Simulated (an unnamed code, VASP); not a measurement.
# One calculation of Fe, two programs

File INCAR:

```
ALGO = Normal
EDIFF = 1E-8
ENCUT = 510
GGA = PE
GGA_COMPAT = False
ISIF = 2
ISMEAR = -1
LASPH = True
LCHARG = False
LEFG = True
LREAL = False
LWAVE = False
NBANDS = 23
NELM = 120
PREC = Accurate
SIGMA = 0.08
```

KPOINTS

```
k-points
0
Gamma
  17 17 10
```

POSCAR

```
Fe
1.0
    2.4341575853      0.0000000000      0.0000000000
   -1.2170787927      2.1080423057      0.0000000000
    0.0000000000      0.0000000000      3.8035151253
Fe
2
Direct
    0.3333333333      0.6666666667      0.2500000000
    0.6666666667      0.3333333333      0.7500000000
```

Input for the unnamed code:

```yaml
crystal:
  lattice:
    - [2.4341575853, 0.0, 0.0]
    - [-1.2170787927, 2.1080423057, 0.0]
    - [0.0, 0.0, 3.8035151253]
  atoms:
    - { symbol: Fe, position: [0.3333333333, 0.6666666667, 0.25] }
    - { symbol: Fe, position: [0.6666666667, 0.3333333333, 0.75] }
kpoints:
  mp_grid: { grid: [17, 17, 10] }
scf:
  occupations: { method: fermi_dirac, width: 0.08 }
hamiltonian:
  xc: pbe
  pseudopotentials: { kind: paw }
output:
  forces: true
  stress: true
  eigenvalues: true
  efg: { contact_densities: true }
```

Change from the starting cell: zz strain of -1 %, PAW files.

Alike in both runs: task electric field gradients; functional PBE; k mesh 17 × 17 × 10; occupations fermi-dirac, width 0.08 eV; no spin polarisation.

|  | VASP | unnamed code |
| --- | --- | --- |
| version | VASP 6.6.1 | unnamed code |
| potentials or method | VASP PAW PBE potentials, release 64 (Fe_sv) | PAW with the unnamed code's default frozen-core files, scalar-relativistic |
| plane-wave cutoff (eV) | 510 | 420 |
| valence electrons in the cell | 32 | 32 |

|  | VASP | unnamed code | unnamed code less VASP |
| --- | --- | --- | --- |
| size of Vzz on the site where it differs most (V/Å²) | 7.0 | 5.7 | -1.32 |

The functional is the same, so the differences come from potentials, cutoffs and numerics.

Cost of the runs:

|  | unnamed code | VASP |
| --- | --- | --- |
| wall time | 6.3 s | not given |
| run on | 1 thread | 1 core |
| processor | Intel Xeon Platinum 8488C (Sapphire Rapids) | Intel Xeon 6975P-C (Granite Rapids) |
| launch command | `dft run input.yaml --threads 1 --pin off --max-ram 3072MiB --backend cpu --events-out ev --progress --plain --runs-dir out` | `mpirun -np 1 vasp_std > vasp.out` |

Each time is that of a single run on a host shared with other jobs, which can slow it. A time includes anything else that the run computed. The unnamed code was a development build. These times show the scale of the cost.
